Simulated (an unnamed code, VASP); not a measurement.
# Two plane-wave programs on P2C

File INCAR:

```
SYSTEM = P2C
PREC     = Accurate       ! precision mode
ENCUT    = 600            ! plane-wave cutoff, eV
EDIFF    = 1E-6           ! SCF threshold, eV
ISMEAR   = 0              ! smearing method
SIGMA    = 0.1            ! smearing width, eV
LREAL    = .FALSE.        ! projectors in reciprocal space
LASPH    = .TRUE.         ! aspherical terms in the spheres
NELM     = 80             ! most SCF steps
ALGO     = Normal         ! electronic algorithm
ISIF     = 3              ! what is computed and relaxed
LWAVE    = .FALSE.        ! write WAVECAR
LCHARG   = .FALSE.        ! write CHGCAR
GGA      = PE             ! functional
IBRION   = 2              ! ionic algorithm
NSW      = 100            ! ionic steps
EDIFFG   = -0.01          ! ionic threshold
```

Contents of KPOINTS:

```
regular mesh
0
G
  14 14 4
  0 0 0
```

The input POSCAR:

```
P2C
1.0
    2.8241681751      0.0000000000      0.0000000000
    0.0000000000      2.8241681751      0.0000000000
    0.0000000000      0.0000000000     13.4018108775
P C
4 2
Direct
    0.0000000000      0.5000000000      0.3402429828
    0.5000000000      0.0000000000      0.1597570172
    0.0000000000      0.5000000000      0.6597570172
    0.5000000000      0.0000000000      0.8402429828
    0.0000000000      0.0000000000      0.7500000000
    0.0000000000      0.0000000000      0.2500000000
```

Input for the unnamed code:

```yaml
crystal:
  lattice:
    - [2.8241681751, 0.0, 0.0]
    - [0.0, 2.8241681751, 0.0]
    - [0.0, 0.0, 13.4018108775]
  atoms:
    - { symbol: P, position: [0.0, 0.5, 0.3402429828] }
    - { symbol: P, position: [0.5, 0.0, 0.1597570172] }
    - { symbol: P, position: [0.0, 0.5, 0.6597570172] }
    - { symbol: P, position: [0.5, 0.0, 0.8402429828] }
    - { symbol: C, position: [0.0, 0.0, 0.75] }
    - { symbol: C, position: [0.0, 0.0, 0.25] }
basis:
  ecutwfc: 420
kpoints:
  mp_grid: { grid: [14, 14, 4] }
hamiltonian:
  xc: pbe
scf:
  occupations: { method: gaussian, width: 0.1 }
output:
  forces: true
  stress: true
  eigenvalues: true
relax:
  adjacent_minimum: "off"
  f_tol: 0.01
  max_steps: 80
  cell: { stress_tol: 0.05 }
```

Alike in both runs: task relaxation of cell and atoms; functional PBE; k mesh 14 × 14 × 4; occupations gaussian, width 0.1 eV; no spin polarisation.

|  | VASP | unnamed code |
| --- | --- | --- |
| version | VASP 6.6.1 | unnamed code |
| potentials or method | VASP PAW PBE potentials, release 64 (P, C) | scalar-relativistic, plane waves, PAW |
| plane-wave cutoff (eV) | 600 | 420 |
| valence electrons in the cell | 28 | 28 |

|  | VASP | unnamed code | unnamed code less VASP |
| --- | --- | --- | --- |
| gap on the k mesh at the Fermi level, each at its own relaxed structure (eV) | none | none | - |
| relaxed volume (Å³/atom) | 17.79 | 17.90 | +0.112 |
| relaxed length of the cell vector where the two differ most in proportion (Å) | 13.343 | 13.408 | +0.0649 |

A gap of «none» marks a metal or a gap that the smearing closes.

Time and hardware:

- unnamed code: 57 s of wall time on 1 thread of an Intel Xeon Platinum 8375C (Ice Lake), started by `dft run input.yaml --threads 1 --pin off --max-ram 2560MiB --backend cpu --events-out ev --progress --plain --runs-dir out`.

Each time is that of a single run on a shared host, so it is rough. The unnamed code's time covers its whole relaxation, of 5 steps. The unnamed code was a development build. These times show the scale of the cost.
